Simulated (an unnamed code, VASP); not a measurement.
## Two plane-wave programs on Rb4O

```
Rb O
1.0
    -3.56740    3.56740    3.56740
     3.56740   -3.56740    3.56740
     3.56740    3.56740   -3.56740
Rb O
4 1
Direct
  0.00000 0.00000 0.50000
  0.50000 0.00000 0.00000
  0.00000 0.50000 0.00000
  0.50000 0.50000 0.50000
  0.00000 0.00000 0.00000
```

Change from the starting cell: species swapped into the Hg4Pt type (Im-3m, No. 229).

Alike in both runs: task single point; functional PBE; k mesh 4 × 4 × 4; occupations gaussian, width 0.1 eV; no spin polarisation.

```csv
,VASP,unnamed code
version,VASP 6.6.1,unnamed code
potentials or method,"VASP PAW PBE potentials, release 64 (Rb_sv, O)","scalar-relativistic, plane waves, PAW"
plane-wave cutoff (eV),520,420
valence electrons in the cell,42,42
```

```tsv
	VASP	unnamed code	unnamed code less VASP
gap on the k mesh at the Fermi level (eV)	none	none	-
pressure (GPa)	2.2	2.2	-0.03
```

A gap of «none» marks a metal or a gap that the smearing closes.

Run times:

|  | VASP | unnamed code |
| --- | --- | --- |
| wall time | not given | 4.3 s |
| run on | 1 core | 1 thread |
| processor | Intel Xeon 6975P-C (Granite Rapids) | Arm Neoverse N1 |
| launch command | `mpirun -np 1 vasp_std > vasp.out` | `dft run input.yaml --threads 1 --pin off --max-ram 2560MiB --backend cpu --events-out ev --progress --plain --runs-dir out` |

Each run was timed once on a host shared with other jobs, which can slow it. A run may also have computed things that aren't shown. The unnamed code was a development build.
